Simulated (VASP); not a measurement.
Crystal: ZnSe.

```
Zn Se
1.0
     0.00000    2.80252    2.80252
     2.80252    0.00000    2.80252
     2.80252    2.80252    0.00000
Zn Se
1 1
Direct
  0.00000 0.00000 0.00000
  0.25000 0.25000 0.25000
```

Base run:

- Program: VASP 6.6.1
- Functional: PBE
- Potentials or basis: VASP PAW PBE potentials, release 64 (Zn, Se)
- Cutoff: 500 eV
- k mesh: 6 × 6 × 6
- Occupations: fermi-dirac, width 0.1 eV
- Spin: no spin polarisation

Its results: band gap on the k mesh 1.42 eV; pressure 4.8 GPa.

Question: The run is repeated on the same cell with these changes: dispersion from none to D4. What comes out?

Answer: Band gap on the k mesh 1.42 eV; pressure 2.2 GPa.

Dispersion adds attraction, which lowers the pressure at fixed volume and, as a term added to the energy, leaves the levels alone.

Caveats: the cell stands under pressure (at least some runs).

Wall time of the runs with 2 atoms in the input: PBE single point, 13 s on one MPI rank of Intel Xeon 8481C; PBE+D4 single point, 13 s on one MPI rank of Intel Xeon (Emerald Rapids). Each time covers all that its run computed. The hosts were shared with other jobs, which can slow a run.
